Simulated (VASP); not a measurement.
Input of a VASP 6.6.1 run:

INCAR

```
PREC = Accurate
ENCUT = 520
EDIFF = 1E-6
ISMEAR = -1
SIGMA = 0.01
LREAL = F
LASPH = T
NELM = 120
ALGO = Normal
ISIF = 2
LWAVE = F
LCHARG = F
GGA = CA
NBANDS = 106
NELECT = 178.0
GGA_COMPAT = F
```

KPOINTS

```
Automatic mesh
0
Gamma
  1 1 1
  0.25 0.25 0.25
```

The input POSCAR:

```
Hf8HO16
1.0
    0.0000000000      5.0697034800      5.1017273300
    5.2943205200      0.0000000000      5.1017273300
    5.2943205200      5.0697034800      0.0000000000
Hf O H
8 16 1
Direct
    0.2496385500     -0.0025594100      0.0208044700
    0.7503518000      0.5003965100      0.5134890800
    0.2871309000      0.4748732700      0.9760147900
    0.7765241200      0.9711182000      0.4918387000
    0.2299906000      0.0273767000      0.4980906800
    0.7350359100      0.4515683400      0.0634349200
    0.2444981900      0.4854642700      0.4873265100
    0.7575123400      0.9838559000      0.9682654600
    0.0798339200      0.3687362300     -0.0513084300
    0.5380780900      0.8231280800      0.5259467300
    0.4346492300      0.4583047700      0.6385809900
    0.9081744300      0.9814060200      0.1475267200
    0.1058272900      0.3837334500      0.3302640500
    0.5979118400      0.8978011200      0.8373255700
    0.3497037600      0.6419006600      0.1211331100
    0.8535510700      0.1375878700      0.6271073300
    0.1398347500      0.8565628100      0.4018409700
    0.6408559200      0.3574767900      0.8952321900
    0.4012190300      0.0902365000      0.1332409600
    0.8990941400      0.6066261700      0.6067693700
    0.2026206300      0.1564070800      0.7089742500
    0.7221966000      0.6520781500      0.1956153500
    0.0953659000      0.7856151900      0.8373833800
    0.5359556200      0.2575452900      0.3517449200
    0.8773457000      1.2383619100      0.2858337200
```

Potentials or basis: VASP PAW LDA potentials, release 64 (Hf_pv, O, H).

The run is started by

```sh
$ cat potpaw_LDA.64/Hf_pv/POTCAR potpaw_LDA.64/O/POTCAR potpaw_LDA.64/H/POTCAR > POTCAR
$ mpirun -np 1 vasp_std > vasp.out
```

**Question.** Estimate the largest force.

**Answer.** 0.435 eV/Å.

Forces in eV/Å, atoms in the order of the input:
```
Hf  -0.078  0.136  0.263
Hf   0.184  0.043 -0.017
Hf  -0.242 -0.020 -0.117
Hf  -0.072  0.107 -0.143
Hf  -0.027  0.036  0.053
Hf  -0.085 -0.023 -0.144
Hf   0.087  0.104 -0.077
Hf  -0.158  0.007  0.121
O    0.136  0.117 -0.157
O   -0.008 -0.081  0.131
O    0.042 -0.073  0.077
O    0.087 -0.029  0.028
O   -0.072  0.132 -0.091
O    0.112 -0.029  0.079
O    0.207  0.048 -0.030
O    0.137 -0.035 -0.099
O    0.049 -0.127 -0.088
O    0.082 -0.144 -0.123
O    0.060 -0.201  0.047
O   -0.337 -0.254  0.104
O   -0.139  0.023 -0.111
O   -0.031  0.083 -0.142
O    0.052  0.094  0.128
O    0.040  0.112  0.330
H   -0.027 -0.027 -0.021
```

Caveat: the cell carries a net charge on a neutralising background, which shifts energy and pressure.

The LDA single point behind this (25 atoms in its input) took 4.7 min of wall time on one MPI rank of Intel Xeon (Emerald Rapids). The host was shared with other jobs, which can slow a run.
